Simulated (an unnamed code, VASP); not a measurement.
## In in VASP and in the unnamed code

Contents of INCAR:

```
PREC = Accurate
ENCUT = 520
EDIFF = 1E-6
ISMEAR = -1
SIGMA = 0.1
LREAL = False
LASPH = True
NELM = 60
ALGO = Normal
ISIF = 2
LWAVE = False
LCHARG = False
GGA = PS
NBANDS = 34
```

Contents of KPOINTS:

```
Automatic mesh
0
Gamma
  12 12 4
```

Contents of POSCAR:

```
In
1.0
    3.3571278982      0.0000000000      0.0000000000
   -1.6785639491      2.9073580436      0.0000000000
    0.0000000000      0.0000000000     10.8998114108
In
4
Direct
    0.0000000000      1.0000000000      0.0000000000
    0.0000000000      1.0000000000      0.5000000000
    0.3333333333      0.6666666667      0.2500000000
    0.6666666667      0.3333333333      0.7500000000
```

Input for the unnamed code:

```yaml
crystal:
  lattice:
    - [3.3571278982, 0.0, 0.0]
    - [-1.6785639491, 2.9073580436, 0.0]
    - [0.0, 0.0, 10.8998114108]
  atoms:
    - { symbol: In, position: [0.0, 1.0, 0.0] }
    - { symbol: In, position: [0.0, 1.0, 0.5] }
    - { symbol: In, position: [0.3333333333, 0.6666666667, 0.25] }
    - { symbol: In, position: [0.6666666667, 0.3333333333, 0.75] }
hamiltonian:
  xc: pbesol
  pseudopotentials:
    kind: paw
    paw:
      In: "pseudopotentials/In.paw"
basis:
  ecutwfc: 420
  fft_grid_basis: typed
kpoints:
  mp_grid: { grid: [12, 12, 4], shift: [0, 0, 0] }
magnetization:
  spin_polarized: false
scf:
  occupations: { method: fermi_dirac, width: 0.1 }
  lower_state_search: "off"
output:
  stress: true
  write_density: true
  write_potential: true
  elf: true
  volumetric_format: npy
```

Alike in both runs: task single point; functional PBEsol; k mesh 12 × 12 × 4; occupations fermi-dirac, width 0.1 eV; no spin polarisation.

```csv
,VASP,unnamed code
version,VASP 6.6.1,unnamed code
potentials or method,"VASP PAW PBE potentials, release 64 (In_d)","plane waves (420 eV) with PAW, scalar-relativistic"
plane-wave cutoff (eV),520,420
valence electrons in the cell,52,52
```

```tsv
	VASP	unnamed code	unnamed code less VASP
pressure (GPa)	-1.6	-1.5	+0.06
```

VASP's potentials were made for PBE, not for PBEsol, and the unnamed code warns of the same on its side. With one functional, cell and mesh, what is left measures potentials, basis and numerics.

Cost of the runs:

- unnamed code: 8 s of wall time on 2 threads of an Arm Neoverse V2, started by `dft run input.yaml --threads 2 --pin off --max-ram 5120MiB --backend cpu --events-out ev --progress --plain --runs-dir out`.

Each run was timed once on a shared host, so it is rough. A run may also have computed things that aren't shown. The unnamed code was a development build. These times show the scale of the cost.
